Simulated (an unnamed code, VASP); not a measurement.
## One calculation of Ni, two programs

File INCAR:

```
SYSTEM = Ni
ALGO = Normal
EDIFF = 1E-6
ENCUT = 520
ISIF = 2
ISMEAR = -1
ISPIN = 2
LASPH = .True.
LCHARG = .False.
LMAXMIX = 4
LORBIT = 11
LREAL = .False.
LWAVE = .False.
MAGMOM = 0.607
NBANDS = 15
NELM = 150
PREC = Accurate
SIGMA = 0.01
```

KPOINTS

```
k-points
0
Gamma
  16 16 16
  0 0 0
```

File POSCAR:

```
Ni
1.0
    0.0000000000      1.7124646296      1.7124646296
    1.7124646296      0.0000000000      1.7124646296
    1.7124646296      1.7124646296      0.0000000000
Ni
1
Direct
    0.0000000000      0.0000000000      0.0000000000
```

Input for the unnamed code:

```yaml
crystal:
  lattice:
    - [0.0, 1.7124646296, 1.7124646296]
    - [1.7124646296, 0.0, 1.7124646296]
    - [1.7124646296, 1.7124646296, 0.0]
  atoms:
    - { symbol: Ni, position: [0.0, 0.0, 0.0], spin: 0.607 }
hamiltonian:
  xc: lda
  pseudopotentials:
    kind: paw
    paw:
      Ni: "pseudopotentials/Ni.paw"
basis:
  ecutwfc: 420
  fft_grid_basis: typed
kpoints:
  mp_grid: { grid: [16, 16, 16], shift: [0, 0, 0] }
magnetization:
  spin_polarized: true
scf:
  occupations: { method: fermi_dirac, width: 0.01 }
  lower_state_search: "off"
output:
  stress: true
  write_density: true
  write_potential: true
  elf: true
  volumetric_format: npy
```

Alike in both runs: task single point; functional LDA; k mesh 16 × 16 × 16; occupations fermi-dirac, width 0.01 eV; collinear spin.

```csv
,VASP,unnamed code
version,VASP 6.6.1,unnamed code
potentials or method,"VASP PAW LDA potentials, release 64 (Ni), cutoff 520 eV","plane waves (420 eV) with PAW, scalar-relativistic"
valence electrons in the cell,10,18
```

The unnamed code gave:

```
pressure (GPa)                                                : -0.6
net moment per atom (μB)                                      : 0.57
size of the moment on the site where the two differ most (μB) : 0.60
```

Q: Estimate VASP's values.

A: Pressure (GPa): -0.7; net moment per atom (μB): 0.57; size of the moment on the site where the two differ most (μB): 0.57.

LDA's correlation is that of Perdew and Zunger in VASP and of Perdew and Wang (1992) in the unnamed code. Site moments also hang on the region over which each program counts them. VASP's potentials hold 10 valence electrons a cell and the unnamed code's 18, so a difference there can come from the potentials and not from the codes.

Cost of the runs:

|  | unnamed code | VASP |
| --- | --- | --- |
| wall time | 2.3 s | not given |
| run on | 2 threads | 1 core |
| processor | Arm Neoverse V2 | Intel Xeon Platinum 8488C (Sapphire Rapids) |
| launch command | `dft run input.yaml --threads 2 --pin off --max-ram 5120MiB --backend cpu --events-out ev --progress --plain --runs-dir out` | `mpirun -np 1 vasp_std > vasp.out` |

Each time is that of a single run on a shared host, so it is rough. A time includes anything else that the run computed. The unnamed code was a development build.
